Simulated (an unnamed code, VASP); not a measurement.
Two plane-wave programs on GaBSb2

INCAR

```
SYSTEM = GaBSb2
  PREC = Accurate
  ENCUT = 500
  EDIFF = 1E-6
  ISMEAR = 1
  SIGMA = 0.05
  LREAL = .False.
  LASPH = .True.
  NELM = 120
  ALGO = Normal
  ISIF = 2
  LWAVE = .False.
  LCHARG = .True.
  GGA = PE
  LELF = .True.
  LVHAR = .True.
  NBANDS = 21
  GGA_COMPAT = .False.
```

Contents of KPOINTS:

```
Automatic mesh
0
Gamma
  6 6 6
  0 0 0
```

The input POSCAR:

```
GaBSb2
1.0
    2.0105223719      1.1607756326      6.6608454664
   -2.0105223719      1.1607756326      6.6608454664
    0.0000000000     -2.3215512653      6.6608454664
B Ga Sb
1 1 2
Direct
    0.9990298534     -0.0009701466     -0.0009701466
    0.4989202954      0.4989202954      0.4989202954
    0.3673575981      0.3673575981      0.3673575981
    0.8846922531      0.8846922531      0.8846922531
```

Input for the unnamed code:

```yaml
crystal:
  lattice:
    - [2.0105223719, 1.1607756326, 6.6608454664]
    - [-2.0105223719, 1.1607756326, 6.6608454664]
    - [0.0, -2.3215512653, 6.6608454664]
  atoms:
    - { symbol: B, position: [0.9990298534, -0.0009701466, -0.0009701466] }
    - { symbol: Ga, position: [0.4989202954, 0.4989202954, 0.4989202954] }
    - { symbol: Sb, position: [0.3673575981, 0.3673575981, 0.3673575981] }
    - { symbol: Sb, position: [0.8846922531, 0.8846922531, 0.8846922531] }
kpoints:
  mp_grid: { grid: [6, 6, 6] }
hamiltonian:
  xc: pbe
scf:
  occupations: { method: cold, width: 0.05 }
  n_extra_bands: 5
output:
  forces: true
  stress: true
  eigenvalues: true
```

Alike in both runs: task single point; functional PBE; k mesh 6 × 6 × 6; no spin polarisation.

```csv
,VASP,unnamed code
version,VASP 6.6.1,unnamed code
potentials or method,"VASP PAW PBE potentials, release 64 (B, Ga_d, Sb)",plane waves
plane-wave cutoff (eV),500,420
occupations,"methfessel-paxton of order 1, width 0.05 eV","cold, width 0.05 eV"
valence electrons in the cell,26,46
```

```tsv
	VASP	unnamed code	unnamed code less VASP
pressure (GPa)	1.9	1.7	-0.16
traceless stress, the component that is largest in VASP (GPa)	0.11	0.05	-0.059
rms of the force components (eV/Å)	0.089	0.092	+0.0032
```

Atom by atom the forces differ by 0.013 eV/Å (rms over components). VASP's potentials hold 26 valence electrons a cell and the unnamed code's 46, so a difference there can come from the potentials and not from the codes.

Neither program's run includes spin-orbit coupling.

How long it took:

- unnamed code: 3.9 s of wall time on 4 threads of an Arm Neoverse N1, started by `dft run input.yaml --threads 4 --pin off --max-ram 3686MiB --backend cpu --events-out ev --progress --plain --runs-dir out`.

Each run was timed once on a shared host, so it is rough. A time includes anything else that the run computed. The unnamed code was a development build. These times show the scale of the cost.
